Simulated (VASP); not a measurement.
# CmPd3 (Pm-3m) in VASP: further runs

The runs below take CmPd3 through single point, with HSE06.

Program: VASP 6.6.1. These are calculated values, not measurements. Logs are shortened: lines on timing, memory, paths and dates and some standing lists are left out, and cuts for length are marked.

## 1. The cell of the first run

It takes space group Pm-3m (No. 221, cubic). The conventional cell has a = 4.147 Å, b = 4.147 Å, c = 4.147 Å, α = 90.00°, β = 90.00°, γ = 90.00°. Within 3.9 Å of Pd (site symmetry 4/mmm) lie 8 Pd at 2.93 Å and 4 Cm at 2.93 Å. Cm (site symmetry m-3m) has 12 Pd at 2.93 Å within 3.9 Å.

## 2. Single point, HSE06, collinear spin

Contents of POSCAR:

```
CmPd3
1.0
    4.1470000000      0.0000000000      0.0000000000
    0.0000000000      4.1470000000      0.0000000000
    0.0000000000      0.0000000000      4.1470000000
Pd Cm
3 1
Direct
    0.0000000000      0.5000000000      0.5000000000
    0.5000000000      0.0000000000      0.5000000000
    0.5000000000      0.5000000000      0.0000000000
    0.0000000000      0.0000000000      0.0000000000
```

Contents of INCAR.step1:

```
SYSTEM = CmPd3
PREC = Accurate
ENCUT = 520
EDIFF = 1E-5
ISMEAR = -1
SIGMA = 0.1
LREAL = .FALSE.
LASPH = .TRUE.
NELM = 150
ALGO = Normal
ISIF = 2
LWAVE = .TRUE.
LCHARG = .FALSE.
ISPIN = 2
MAGMOM = 1 1 1 7
LORBIT = 11
LMAXMIX = 6
GGA = PE
NBANDS = 36
```

Contents of INCAR.step2:

```
SYSTEM = CmPd3
PREC = Accurate
ENCUT = 520
EDIFF = 1E-6
ISMEAR = -1
SIGMA = 0.1
LREAL = .FALSE.
LASPH = .TRUE.
NELM = 150
ALGO = Normal
ISIF = 2
LWAVE = .FALSE.
LCHARG = .FALSE.
ISPIN = 2
MAGMOM = 1 1 1 7
LORBIT = 11
LMAXMIX = 6
GGA = PE
LHFCALC = .TRUE.
HFSCREEN = 0.2079
PRECFOCK = Normal
ISTART = 1
NBANDS = 36
```

Contents of KPOINTS:

```
Automatic mesh
0
G
  3 3 3
  0 0 0
```

Potentials or basis: VASP PAW PBE potentials, release 64 (Pd, Cm).

The run is started by

```
> cat potpaw_PBE.64/Pd/POTCAR potpaw_PBE.64/Cm/POTCAR > POTCAR
> cp INCAR.step1 INCAR
> mpirun -np 1 vasp_std > vasp.out
> cp INCAR.step2 INCAR
> mpirun -np 1 vasp_std > vasp.out
```

OUTCAR:

```text
SYSTEM = CmPd3
   PREC = Accurate
   ENCUT = 520
   EDIFF = 1E-6
   ISMEAR = -1
   LREAL = .FALSE.
   LASPH = .TRUE.
   NELM = 150
   ISIF = 2
   ISPIN = 2
   LORBIT = 11
   GGA = PE
   LHFCALC = .TRUE.
   HFSCREEN = 0.2079
   PRECFOCK = Normal
   ISTART = 1

 ion  position               nearest neighbor table
   1  0.000  0.500  0.500-   2 2.93   3 2.93   4 2.93   3 2.93   4 2.93   2 2.93   4 2.93   4 2.93
                             2 2.93   3 2.93   3 2.93   2 2.93
   2  0.500  0.000  0.500-   1 2.93   3 2.93   4 2.93   3 2.93   4 2.93   1 2.93   3 2.93   3 2.93
                             1 2.93   4 2.93   4 2.93   1 2.93
   3  0.500  0.500  0.000-   1 2.93   2 2.93   4 2.93   1 2.93   2 2.93   2 2.93   4 2.93   2 2.93
                             1 2.93   4 2.93   1 2.93   4 2.93
   4  0.000  0.000  0.000-   1 2.93   2 2.93   3 2.93   1 2.93   2 2.93   1 2.93   3 2.93   1 2.93
                             2 2.93   3 2.93   2 2.93   3 2.93

  LATTYP: Found a simple cubic cell.
 ALAT       =     4.1470000000

  Lattice vectors:

 A1 = (   4.1470000000,   0.0000000000,   0.0000000000)
 A2 = (   0.0000000000,   4.1470000000,   0.0000000000)
 A3 = (   0.0000000000,   0.0000000000,   4.1470000000)

Analysis of symmetry for initial positions (statically):
=====================================================================
 Subroutine PRICEL returns:
 Original cell was already a primitive cell.

 Routine SETGRP: Setting up the symmetry group for a
 simple cubic supercell.

 Subroutine GETGRP returns: Found 48 space group operations
 (whereof 48 operations were pure point group operations)
 out of a pool of 48 trial point group operations.

The static configuration has the point symmetry O_h .

Analysis of symmetry for dynamics (positions and initial velocities):
=====================================================================
 Subroutine PRICEL returns:
 Original cell was already a primitive cell.

 Routine SETGRP: Setting up the symmetry group for a
 simple cubic supercell.

 Subroutine GETGRP returns: Found 48 space group operations
 (whereof 48 operations were pure point group operations)
 out of a pool of 48 trial point group operations.

The dynamic configuration has the point symmetry O_h .

Analysis of structural, dynamic, and magnetic symmetry:
=====================================================================
 Subroutine PRICEL returns:
 Original cell was already a primitive cell.

 Routine SETGRP: Setting up the symmetry group for a
 simple cubic supercell.

 Subroutine GETGRP returns: Found 48 space group operations
 (whereof 48 operations were pure point group operations)
 out of a pool of 48 trial point group operations.

The overall configuration has the point symmetry O_h .

 Subroutine INISYM returns: Found 48 space group operations
 (whereof 48 operations are pure point group operations),
 and found     1 'primitive' translations

----------------------------------------------------------------------------------------

                                     Primitive cell

  volume of cell :      71.3185

  direct lattice vectors                    reciprocal lattice vectors
     4.147000000  0.000000000  0.000000000     0.241138172  0.000000000  0.000000000
     0.000000000  4.147000000  0.000000000     0.000000000  0.241138172  0.000000000
     0.000000000  0.000000000  4.147000000     0.000000000  0.000000000  0.241138172

  length of vectors
     4.147000000  4.147000000  4.147000000     0.241138172  0.241138172  0.241138172

  position of ions in fractional coordinates (direct lattice)
     0.000000000  0.500000000  0.500000000
     0.500000000  0.000000000  0.500000000
     0.500000000  0.500000000  0.000000000
     0.000000000  0.000000000  0.000000000

  ion indices of the primitive-cell ions
   primitive index   ion index
                 1           1
                 2           2
                 3           3
                 4           4

[... 31 lines left out ...]
  0.333333  0.333333  0.333333      8.000000
   k-points           NKPTS =      4   k-points in BZ     NKDIM =     27   number of bands    NBANDS=     36
   number of dos      NEDOS =    301   number of ions     NIONS =      4
   total plane-waves  NPLWV =  32768
   dimension x,y,z NGX =    32 NGY =   32 NGZ =   32
   dimension x,y,z NGXF=    64 NGYF=   64 NGZF=   64
   ions per type =               3   1
   NGX,Y,Z   is equivalent  to a cutoff of  12.83, 12.83, 12.83 a.u.
   NGXF,Y,Z  is equivalent  to a cutoff of  25.66, 25.66, 25.66 a.u.
 SYSTEM =  CmPd3
   PREC   = accura    normal or accurate (medium, high low for compatibility)
   ISTART =      1    job   : 0-new  1-cont  2-samecut
   ICHARG =      0    charge: 1-file 2-atom 10-const
   ISPIN  =      2    spin polarized calculation?
   LNONCOLLINEAR =      F non collinear calculations
   LSORBIT =      F    spin-orbit coupling
   LASPH  =      T    aspherical Exc in radial PAW
   ENCUT  =  520.0 eV  38.22 Ry    6.18 a.u.   7.71  7.71  7.71*2*pi/ulx,y,z
   NELM   =    150;   NELMIN=  2; NELMDL=  0     # of ELM steps
   EDIFF  = 0.1E-05   stopping-criterion for ELM
   LREAL  =      F    real-space projection
   EDIFFG = 0.1E-04   stopping-criterion for IOM
   NSW    =      0    number of steps for IOM
   IBRION =     -1    ionic relax: 0-MD 1-quasi-New 2-CG
   NFREE  =      0    steps in history (QN), initial steepest desc. (CG)
   ISIF   =      2    stress and relaxation
   ISYM   =      3    0-nonsym 1-usesym 2-fastsym
   POTIM  = 0.5000    time-step for ionic-motion
   TEBEG  =    0.0;   TEEND  =   0.0 temperature during run
   PSTRESS=    0.0 pullay stress
   NELECT =      48.0000    total number of electrons
   NUPDOWN=      -1.0000    fix difference up-down
   EMIN   =  10.00;   EMAX   =-10.00  energy-range for DOS
   EFERMI =   0.00;   METHOD = LEGACY
   ISMEAR =    -1;   SIGMA  =   0.10  broadening in eV -4-tet -1-fermi 0-gaus
   EFERMI_NEDOS =   21; number of points for ismear=-14 and -15
   IALGO  =     38    algorithm
   IMIX   =      1    mixing-type and parameters
     AMIX     =   0.40;   BMIX     =  1.00
     AMIX_MAG =   1.60;   BMIX_MAG =  1.00
  volume/ion in A,a.u.               =      17.83       120.32
  Fermi-wavevector in a.u.,A,eV,Ry     =   1.434678  2.711149 28.004898  2.058302
  Thomas-Fermi vector in A             =   2.554060
   LORBIT       =     11    0 simple, 1 ext, 2 COOP (PROOUT), +10 PAW based schemes
   GGA     = PE    functional components
   LHFCALC =     T    Hartree Fock is set to
   PRECFOCK=normal    Normal, Fast or Accurate (Low or Medium for compatibility)
   ENCUT4O =  -1.0   cutoff for four orbital integrals eV
   NKREDX  =     1    reduce k-point grid by
   NKREDY  =     1    reduce k-point grid by
   NKREDZ  =     1    reduce k-point grid by
   AEXX    =    0.2500 exact exchange contribution
   HFSCREEN=    0.2079 screening length (either q_TF or 0.3 A-1)
   HFSCREENC=   0.2079 screening length for correlation (either q_TF or 0.3 A-1)
   ENCUTFOCK=  -1.0 apply spherical cutoff to Coloumb kernel
   IVDW    =     0    specifies the selected vdW correction
   LEPSILON=     F    determine dielectric tensor
   LRPA    =     F    only Hartree local field effects (RPA)
 spin polarized calculation
  energy-cutoff  :      520.00
  volume of cell :       71.32
 maximum number of plane-waves:      1935
 NGX is ok and might be reduce to    32
  NGX = 24; NGY = 24; NGZ = 24

 number of electron      48.0000023 magnetization       7.0145858

 Free energy of the ion-electron system (eV)
  ---------------------------------------------------
  ext. energy  EPLUGINS =         0.00000000
  ---------------------------------------------------
  free energy    TOTEN  =       -47.72198302 eV

  energy without entropy =      -47.67433405  energy(sigma->0) =      -47.69815853

 E-fermi :   9.6447     XC(G=0): -10.2365

 val. band max:        9.3988690758   @ k =   0.3333   0.3333   0.0000
 cond. band min:       9.6927342676   @ k =   0.3333   0.0000   0.0000
 fundamental gap:      0.2938651917
 Fermi energy:         9.6446583112

 spin component 1

 k-point     1 :       0.0000    0.0000    0.0000
  band No.  band energies     occupation
      1     -44.7416      1.00000
      2     -13.2410      1.00000
      3     -13.2410      1.00000
      4     -13.2410      1.00000
      5       2.5200      1.00000
      6       3.9644      1.00000
[... 145 lines left out ...]
     35      17.5388      0.00000
     36      20.1893      0.00000
 Fermi energy:         9.6446583112

 spin component 2

 k-point     1 :       0.0000    0.0000    0.0000
  band No.  band energies     occupation
      1     -40.4700      1.00000
      2     -10.1746      1.00000
      3     -10.1746      1.00000
      4     -10.1746      1.00000
      5       2.7969      1.00000
      6       4.1307      1.00000
[... 145 lines left out ...]
     35      18.8189      0.00000
     36      21.0632      0.00000

------------------------ aborting loop because EDIFF is reached ----------------------------------------

  FORCE on cell =-STRESS in cart. coord.  units (eV):
  Direction    XX          YY          ZZ          XY          YZ          ZX
  --------------------------------------------------------------------------------------
  -------------------------------------------------------------------------------------
  Total        0.0295115      0.0295115      0.0295115     -0.0000000      0.0000000     -0.0000000
  in kB        0.6629796      0.6629796      0.6629796     -0.0000000      0.0000000     -0.0000000
  external PRESSURE =       0.6629796 kB  Pullay stress =       0.0000000 kB

 VOLUME and BASIS-vectors are now :
 -----------------------------------------------------------------------------
  energy-cutoff  :      520.00
  volume of cell :       71.32
      direct lattice vectors                 reciprocal lattice vectors
     4.147000000  0.000000000  0.000000000     0.241138172  0.000000000  0.000000000
     0.000000000  4.147000000  0.000000000     0.000000000  0.241138172  0.000000000
     0.000000000  0.000000000  4.147000000     0.000000000  0.000000000  0.241138172

 POSITION                                       TOTAL-FORCE (eV/Angst)
 -----------------------------------------------------------------------------------
      0.00000      2.07350      2.07350         0.000000      0.000000      0.000000
      2.07350      0.00000      2.07350         0.000000      0.000000      0.000000
      2.07350      2.07350      0.00000         0.000000      0.000000      0.000000
      0.00000      0.00000      0.00000         0.000000      0.000000      0.000000
 -----------------------------------------------------------------------------------
    total drift:                               -0.000008     -0.000001     -0.000003

  FREE ENERGIE OF THE ION-ELECTRON SYSTEM (eV)
  ---------------------------------------------------
  free  energy   TOTEN  =       -47.7219830222 eV

  energy  without entropy=      -47.6743340472  energy(sigma->0) =      -47.69815853

 total charge

# of ion       s       p       d       f       tot
--------------------------------------------------
    1        0.530   0.346   8.732   0.000   9.609
    2        0.530   0.346   8.732   0.000   9.609
    3        0.530   0.346   8.732   0.000   9.609
    4        2.221   6.300   0.788   7.019  16.329
--------------------------------------------------
tot          3.812   7.339  26.985   7.019  45.155

 magnetization (x)

# of ion       s       p       d       f       tot
--------------------------------------------------
    1       -0.000   0.005  -0.009   0.000  -0.004
    2       -0.000   0.005  -0.009   0.000  -0.004
    3       -0.000   0.005  -0.009   0.000  -0.004
    4        0.027  -0.098   0.108   6.766   6.804
--------------------------------------------------
tot          0.026  -0.082   0.080   6.766   6.791
```

Run time: 40 min. Hardware: 1 thread of AMD EPYC 7R43 (Zen 3), shared host; peak memory 0.29 GiB.

Results:

```yaml
Free_energy: -47.7220 eV
Pressure: 0.1 GPa
Net_moment: 7.01 μB per cell
Site_moments: Pd -0.00; Cm +6.80 μB
Valence_electrons_inside_the_program's_atomic_spheres: Pd 9.61; Cm 16.33
```

Caveat: the k points lie up to 0.51 Å⁻¹ apart; the magnetic or orbital state may not be the lowest; the PAW data sets were made with another functional, which shifts forces and pressure a little; spin-orbit coupling is left out, which moves the levels of the heavy elements.

## 3. Single point, HSE06, collinear spin

POSCAR is that of step 2.

Contents of INCAR.step1:

```
SYSTEM = CmPd3
ALGO = Normal
EDIFF = 1E-5
ENCUT = 520
GGA = PE
ISIF = 2
ISMEAR = -1
ISPIN = 2
LASPH = .True.
LCHARG = .False.
LMAXMIX = 6
LORBIT = 11
LREAL = .False.
LWAVE = .True.
MAGMOM = 1 1 1 7
NBANDS = 36
NELM = 150
PREC = Accurate
SIGMA = 0.1
```

Contents of INCAR.step2:

```
SYSTEM = CmPd3
ALGO = Normal
EDIFF = 1E-6
ENCUT = 520
GGA = PE
HFSCREEN = 0.2079
ISIF = 2
ISMEAR = -1
ISPIN = 2
ISTART = 1
LASPH = .True.
LCHARG = .False.
LHFCALC = .True.
LMAXMIX = 6
LORBIT = 11
LREAL = .False.
LWAVE = .False.
MAGMOM = 1 1 1 7
NBANDS = 36
NELM = 150
PREC = Accurate
PRECFOCK = Normal
SIGMA = 0.1
```

Contents of KPOINTS:

```
k-points
0
Gamma
  3 3 3
  0 0 0
```

Potentials or basis: VASP PAW PBE potentials, release 64 (Pd, Cm).

The run is started by

```
> cat potpaw_PBE.64/Pd/POTCAR potpaw_PBE.64/Cm/POTCAR > POTCAR
> cp INCAR.step1 INCAR
> mpirun -np 1 vasp_std > vasp.out
> cp INCAR.step2 INCAR
> mpirun -np 1 vasp_std > vasp.out
```

Run time: 34 min. Hardware: 1 thread of AMD EPYC 7R43 (Zen 3), shared host; peak memory 0.31 GiB.

Results (log left out):

* Free energy: -47.7220 eV
* Pressure: 0.1 GPa
* Net moment: 7.01 μB per cell
* Site moments: Pd -0.00; Cm +6.80 μB
* Valence electrons inside the program's atomic spheres: Pd 9.61; Cm 16.33

Levels at points of the mesh, in eV from the Fermi level:
Spin up:
```tsv
k point	band 25	band 26	band 27	band 28	band 29	band 30
(0.00, 0.00, 0.00)	-0.53	-0.53	-0.53	4.13	4.13	4.68
```
Spin down:
| k point | band 16 | band 17 | band 18 | band 19 | band 20 | band 21 | band 22 | band 23 | band 24 | band 25 |
| --- | --- | --- | --- | --- | --- | --- | --- | --- | --- | --- |
| (0.00, 0.00, 0.00) | -1.68 | -1.12 | -0.53 | -0.53 | -0.53 | 3.38 | 3.38 | 3.38 | 3.94 | 3.94 |

Caveat: the k points lie up to 0.51 Å⁻¹ apart; the magnetic or orbital state may not be the lowest; the PAW data sets were made with another functional, which shifts forces and pressure a little; spin-orbit coupling is left out, which moves the levels of the heavy elements.
